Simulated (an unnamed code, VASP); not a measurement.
One calculation of TePb, two programs

```
Te Pb
1.0
     0.00000    3.26786    3.26786
     3.26786    0.00000    3.26786
     3.26786    3.26786    0.00000
Te Pb
1 1
Direct
  0.50000 0.50000 0.50000
  0.00000 0.00000 0.00000
```

Alike in both runs: task single point; functional r2SCAN; k mesh 8 × 8 × 8; no spin polarisation.

|  | VASP | unnamed code |
| --- | --- | --- |
| version | VASP 6.6.1 | unnamed code |
| potentials or method | VASP PAW PBE potentials, release 64 (Te, Pb_d) | plane waves, PAW |
| plane-wave cutoff (eV) | 520 | 500 |
| occupations | gaussian, width 0.01 eV | fixed |
| valence electrons in the cell | 20 | 30 |

|  | VASP | unnamed code | unnamed code less VASP |
| --- | --- | --- | --- |
| gap on the k mesh at the Fermi level (eV) | 1.09 | 1.09 | -0.003 |
| pressure (GPa) | 0.0 | 0.0 | +0.01 |

VASP's potentials were made for PBE, not for r2SCAN. VASP's potentials hold 20 valence electrons a cell and the unnamed code's 30, so a difference there can come from the potentials and not from the codes.

Spin-orbit coupling is off throughout.

Run times:

|  | VASP | unnamed code |
| --- | --- | --- |
| wall time | not given | 3.2 s |
| run on | 1 core | 2 threads |
| processor | Intel Xeon 6975P-C (Granite Rapids) | Intel Xeon Platinum 8375C (Ice Lake) |
| launch command | `mpirun -np 1 vasp_std > vasp.out` | `dft run input.yaml --threads 2 --pin off --max-ram 4608MiB --backend cpu --events-out ev --progress --plain --runs-dir out` |

Each run was timed once on a host shared with other jobs, which can slow it. A run may also have computed things that aren't shown. The unnamed code was a development build.
